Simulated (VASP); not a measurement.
# Mg2CdN2 (P-3m1) in VASP: a series of runs

The runs below take Mg2CdN2 through single point, with PBE, PBEsol.

Everything below comes from runs of VASP 6.6.1. Logs are shortened: lines on timing, memory, paths and dates and some standing lists are left out, and cuts for length are marked.

### 1 The cell of the first run

It takes space group P-3m1 (No. 164, trigonal). Conventional cell: a = 3.553 Å, b = 3.553 Å, c = 5.984 Å, α = 90.00°, β = 90.00°, γ = 120.00°. Within 2.8 Å of Mg (site symmetry 3m) lie 4 N at 2.10 to 2.28 Å and 3 Mg at 2.75 Å. Cd (site symmetry -3m) has 6 N at 2.62 Å and 6 Mg at 2.92 Å and 6 Cd at 3.55 Å within 3.6 Å. N (site symmetry 3m) has 4 Mg at 2.10 to 2.28 Å and 3 Cd at 2.62 Å within 2.8 Å.

### 2 Single point, PBE

The input, INCAR:

```
PREC     = Accurate       # precision mode
ENCUT    = 600            # plane-wave cutoff, eV
EDIFF    = 1E-6           # SCF threshold, eV
ISMEAR   = 0              # smearing method
SIGMA    = 0.1            # smearing width, eV
LREAL    = F              # projectors in reciprocal space
LASPH    = T              # aspherical terms in the spheres
NELM     = 120            # most SCF steps
ALGO     = Normal         # electronic algorithm
ISIF     = 2              # what is computed and relaxed
LWAVE    = F              # write WAVECAR
LCHARG   = F              # write CHGCAR
GGA      = PE             # functional
NBANDS   = 21             # bands
GGA_COMPAT= F
```

The input, KPOINTS:

```
regular mesh
0
Gamma
  6 6 4
```

The input, POSCAR:

```
Mg2CdN2
1.0
    3.5528825911      0.0000000000      0.0000000000
   -1.7764412955      3.0768865806      0.0000000000
    0.0000000000      0.0000000000      5.9838310064
Mg Cd N
2 1 2
Direct
    0.6666666667      0.3333333333      0.1534420000
    0.3333333333      0.6666666667      0.8465580000
    0.0000000000      0.0000000000      0.5000000000
    0.6666666667      0.3333333333      0.7722310000
    0.3333333333      0.6666666667      0.2277690000
```

Potentials or basis: VASP PAW PBE potentials, release 64 (Mg, Cd, N).

The run is started by

```sh
> cat potpaw_PBE.64/Mg/POTCAR potpaw_PBE.64/Cd/POTCAR potpaw_PBE.64/N/POTCAR > POTCAR
> mpirun -np 1 vasp_std > vasp.out
```

OUTCAR:

```text
PREC = Accurate
   ENCUT = 600
   EDIFF = 1E-6
   ISMEAR = 0
   LREAL = F
   LASPH = T
   NELM = 120
   ISIF = 2
   GGA = PE

 ion  position               nearest neighbor table
   1  0.667  0.333  0.153-   5 2.10   5 2.10   5 2.10   4 2.28   2 2.75   2 2.75   2 2.75   3 2.92
                             3 2.92   3 2.92
   2  0.333  0.667  0.847-   4 2.10   4 2.10   4 2.10   5 2.28   1 2.75   1 2.75   1 2.75   3 2.92
                             3 2.92   3 2.92
   3  0.000  0.000  0.500-   4 2.62   5 2.62   4 2.62   5 2.62   4 2.62   5 2.62   1 2.92   2 2.92
                             2 2.92   1 2.92   1 2.92   2 2.92
   4  0.667  0.333  0.772-   2 2.10   2 2.10   2 2.10   1 2.28   3 2.62   3 2.62   3 2.62
   5  0.333  0.667  0.228-   1 2.10   1 2.10   1 2.10   2 2.28   3 2.62   3 2.62   3 2.62

  LATTYP: Found a hexagonal cell.
 ALAT       =     3.5528825911
 C/A-ratio  =     1.6842186177

  Lattice vectors:

 A1 = (   3.5528825911,   0.0000000000,   0.0000000000)
 A2 = (  -1.7764412955,   3.0768865806,   0.0000000000)
 A3 = (   0.0000000000,   0.0000000000,   5.9838310064)

Analysis of symmetry for initial positions (statically):
=====================================================================
 Subroutine PRICEL returns:
 Original cell was already a primitive cell.

 Routine SETGRP: Setting up the symmetry group for a
 hexagonal supercell.

 Subroutine GETGRP returns: Found 12 space group operations
 (whereof 12 operations were pure point group operations)
 out of a pool of 24 trial point group operations.

The static configuration has the point symmetry D_3d.

Analysis of symmetry for dynamics (positions and initial velocities):
=====================================================================
 Subroutine PRICEL returns:
 Original cell was already a primitive cell.

 Routine SETGRP: Setting up the symmetry group for a
 hexagonal supercell.

 Subroutine GETGRP returns: Found 12 space group operations
 (whereof 12 operations were pure point group operations)
 out of a pool of 24 trial point group operations.

The dynamic configuration has the point symmetry D_3d.

 Subroutine INISYM returns: Found 12 space group operations
 (whereof 12 operations are pure point group operations),
 and found     1 'primitive' translations

----------------------------------------------------------------------------------------

                                     Primitive cell

  volume of cell :      65.4141
[... 94 lines left out ...]
   EDIFF  = 0.1E-05   stopping-criterion for ELM
   LREAL  =      F    real-space projection
   EDIFFG = 0.1E-04   stopping-criterion for IOM
   NSW    =      0    number of steps for IOM
   IBRION =     -1    ionic relax: 0-MD 1-quasi-New 2-CG
   NFREE  =      0    steps in history (QN), initial steepest desc. (CG)
   ISIF   =      2    stress and relaxation
   ISYM   =      2    0-nonsym 1-usesym 2-fastsym
   POTIM  = 0.5000    time-step for ionic-motion
   TEBEG  =    0.0;   TEEND  =   0.0 temperature during run
   PSTRESS=    0.0 pullay stress
   NELECT =      26.0000    total number of electrons
   NUPDOWN=      -1.0000    fix difference up-down
   EMIN   =  10.00;   EMAX   =-10.00  energy-range for DOS
   EFERMI =   0.00;   METHOD = LEGACY
   ISMEAR =     0;   SIGMA  =   0.10  broadening in eV -4-tet -1-fermi 0-gaus
   EFERMI_NEDOS =   21; number of points for ismear=-14 and -15
   IALGO  =     38    algorithm
   IMIX   =      4    mixing-type and parameters
     AMIX     =   0.40;   BMIX     =  1.00
     AMIX_MAG =   1.60;   BMIX_MAG =  1.00
  volume/ion in A,a.u.               =      13.08        88.29
  Fermi-wavevector in a.u.,A,eV,Ry     =   1.203674  2.274613 19.712530  1.448830
  Thomas-Fermi vector in A             =   2.339420
   LORBIT       =      0    0 simple, 1 ext, 2 COOP (PROOUT), +10 PAW based schemes
   GGA     = PE    functional components
   LHFCALC =     F    Hartree Fock is set to
   AEXX    =    0.0000 exact exchange contribution
   IVDW    =     0    specifies the selected vdW correction
   LEPSILON=     F    determine dielectric tensor
   LRPA    =     F    only Hartree local field effects (RPA)
 non-spin polarized calculation
 Gauss-broadening in eV      SIGMA  =   0.10
  energy-cutoff  :      600.00
  volume of cell :       65.41
 maximum number of plane-waves:      2211
   NGX = 15   NGY = 15   NGZ = 23

 number of electron      26.0000004 magnetization

 Free energy of the ion-electron system (eV)
  ---------------------------------------------------
  ext. energy  EPLUGINS =         0.00000000
  ---------------------------------------------------
  free energy    TOTEN  =       -21.63132264 eV

  energy without entropy =      -21.63123431  energy(sigma->0) =      -21.63127847

 E-fermi :   2.9708     XC(G=0): -10.6288

 val. band max:        2.7688503797   @ k =   0.1667   0.0000   0.0000
 cond. band min:       3.1231322624   @ k =   0.0000   0.0000   0.0000
 fundamental gap:      0.3542818827
 Fermi energy:         2.9708309375

 k-point     1 :       0.0000    0.0000    0.0000
  band No.  band energies     occupation
      1     -10.4222      2.00000
      2      -9.3911      2.00000
      3      -4.9263      2.00000
      4      -4.7920      2.00000
      5      -4.7920      2.00000
      6      -4.6146      2.00000
[... 565 lines left out ...]
     20      11.9091      0.00000
     21      14.2849      0.00000

------------------------ aborting loop because EDIFF is reached ----------------------------------------

  FORCE on cell =-STRESS in cart. coord.  units (eV):
  Direction    XX          YY          ZZ          XY          YZ          ZX
  --------------------------------------------------------------------------------------
  -------------------------------------------------------------------------------------
  Total       -0.1880947     -0.1880947     -0.1727109     -0.0000000      0.0000000      0.0000000
  in kB       -4.6069698     -4.6069698     -4.2301776     -0.0000000      0.0000000      0.0000000
  external PRESSURE =      -4.4813724 kB  Pullay stress =       0.0000000 kB

 VOLUME and BASIS-vectors are now :
 -----------------------------------------------------------------------------
  energy-cutoff  :      600.00
  volume of cell :       65.41
      direct lattice vectors                 reciprocal lattice vectors
     3.552882591  0.000000000  0.000000000     0.281461595  0.162501927  0.000000000
    -1.776441295  3.076886581  0.000000000     0.000000000  0.325003855  0.000000000
     0.000000000  0.000000000  5.983831006     0.000000000  0.000000000  0.167117019

 POSITION                                       TOTAL-FORCE (eV/Angst)
 -----------------------------------------------------------------------------------
      1.77644      1.02563      0.91817        -0.000000     -0.000000      0.026980
     -0.00000      2.05126      5.06566        -0.000000      0.000000     -0.026980
      0.00000      0.00000      2.99192         0.000000      0.000000      0.000000
      1.77644      1.02563      4.62090         0.000000      0.000000      0.008040
     -0.00000      2.05126      1.36293        -0.000000      0.000000     -0.008040
 -----------------------------------------------------------------------------------
    total drift:                               -0.000000     -0.000000      0.000000

  FREE ENERGIE OF THE ION-ELECTRON SYSTEM (eV)
  ---------------------------------------------------
  free  energy   TOTEN  =       -21.6313226360 eV

  energy  without entropy=      -21.6312343133  energy(sigma->0) =      -21.63127847
```

It took 41 s on 1 thread of Intel Xeon 8481C, shared host; peak memory 0.21 GiB.

What came out:

* Free energy: -21.6313 eV
* Pressure: -0.4 GPa
* Largest force: 0.027 eV/Å
* Band gap on the k mesh: 0.35 eV (least direct gap 0.68 eV)

Forces in eV/Å, atoms in the order of the input:
```
Mg   0.000  0.000  0.027
Mg   0.000  0.000 -0.027
Cd   0.000  0.000  0.000
N    0.000  0.000  0.008
N    0.000  0.000 -0.008
```

Levels at points of the mesh, in eV from the valence-band top:
```tsv
k point	band 9	band 10	band 11	band 12	band 13	band 14	band 15	band 16	band 17	band 18
(0.00, 0.00, 0.00)	-0.37	-0.34	-0.34	-0.32	-0.32	0.35	4.24	6.93	9.06	9.06
(0.50, 0.00, 0.00)	-3.14	-2.35	-1.44	-0.93	-0.17	3.55	4.04	5.04	7.16	8.29
(0.00, 0.00, 0.50)	-2.67	-0.57	-0.57	-0.07	-0.07	2.99	3.00	7.69	8.96	9.30
(0.50, 0.00, 0.50)	-3.87	-1.24	-0.94	-0.78	-0.55	2.90	3.09	6.64	7.61	7.83
```

Caveat: semilocal functionals underestimate gaps, and a narrow one can read as zero. A k mesh can miss the band edges.

### 3 Single point, PBEsol

The input, INCAR:

```
PREC     = Accurate       # precision mode
ENCUT    = 600            # plane-wave cutoff, eV
EDIFF    = 1E-6           # SCF threshold, eV
ISMEAR   = 0              # smearing method
SIGMA    = 0.1            # smearing width, eV
LREAL    = False          # projectors in reciprocal space
LASPH    = True           # aspherical terms in the spheres
NELM     = 120            # most SCF steps
ALGO     = Normal         # electronic algorithm
ISIF     = 2              # what is computed and relaxed
LWAVE    = False          # write WAVECAR
LCHARG   = False          # write CHGCAR
GGA      = PS             # functional
NBANDS   = 21             # bands
GGA_COMPAT= False
```

KPOINTS is that of step 2.

POSCAR is that of step 2.

Potentials or basis: VASP PAW PBE potentials, release 64 (Mg, Cd, N).

The run is started by

```sh
> cat potpaw_PBE.64/Mg/POTCAR potpaw_PBE.64/Cd/POTCAR potpaw_PBE.64/N/POTCAR > POTCAR
> mpirun -np 1 vasp_std > vasp.out
```

Wall time 30 s (1 thread of Intel Xeon 8481C, shared host); peak memory 0.21 GiB.

Results (log left out):

* Free energy: -23.3252 eV
* Pressure: -4.0 GPa
* Largest force: 0.089 eV/Å
* Band gap on the k mesh: 0.33 eV (least direct gap 0.65 eV)

Forces on the atoms (eV/Å):
```
Mg   0.000  0.000  0.086
Mg   0.000  0.000 -0.086
Cd   0.000  0.000  0.000
N    0.000  0.000 -0.089
N    0.000  0.000  0.089
```

Stress tensor (GPa, compression positive):
```
-3.88  0.00  0.00
 0.00 -3.88  0.00
 0.00  0.00 -4.21
```

Levels at points of the mesh, in eV from the valence-band top:
```csv
k point,band 11,band 12,band 13,band 14,band 15,band 16
"(0.00, 0.00, 0.00)",-0.34,-0.32,-0.32,0.33,4.19,6.88
"(0.50, 0.00, 0.00)",-1.45,-0.95,-0.16,3.51,3.99,4.96
"(0.00, 0.00, 0.50)",-0.57,-0.06,-0.06,2.94,2.99,7.63
"(0.50, 0.00, 0.50)",-0.95,-0.78,-0.55,2.86,3.02,6.57
```

Caveat: the cell stands under tension; semilocal functionals underestimate gaps, and a narrow one can read as zero; the PAW data sets were made with another functional, which shifts forces and pressure a little.
